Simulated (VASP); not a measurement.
Input of a VASP 6.6.1 run:

INCAR

```
  PREC = Accurate
  ENCUT = 500
  EDIFF = 1E-6
  ISMEAR = 1
  SIGMA = 0.1
  LREAL = F
  LASPH = T
  NELM = 200
  ALGO = Normal
  ISIF = 2
  LWAVE = F
  LCHARG = F
  NBANDS = 12
  GGA_COMPAT = F
  LMAXMIX = 6
```

KPOINTS

```
Automatic mesh
0
Gamma
  12 12 12
```

File POSCAR:

```
Ce
1.0
    0.0000000000      2.2649297842      2.2649297842
    2.2649297842      0.0000000000      2.2649297842
    2.2649297842      2.2649297842      0.0000000000
Ce
1
Direct
    0.0000000000      0.0000000000      0.0000000000
```

Potentials or basis: VASP PAW LDA potentials, release 64 (Ce).

Run with:

```console
$ cat potpaw_LDA.64/Ce/POTCAR > POTCAR
$ mpirun -np 1 vasp_std > vasp.out
```

(1) What does it give for the pressure?

(2) Predict the band gap on the k mesh.

Results:

(1) -0.8 GPa.

(2) zero (bands 6 and 7 overlap by 0.31 eV).

Caveat: spin-orbit coupling is left out, which moves the levels of the heavy elements; semilocal functionals describe open f shells poorly, which spoils levels, moments and volumes.

Time and hardware: the LDA single point behind this took 57 s on one MPI rank of Intel Xeon 8259CL. The host was shared with other jobs.
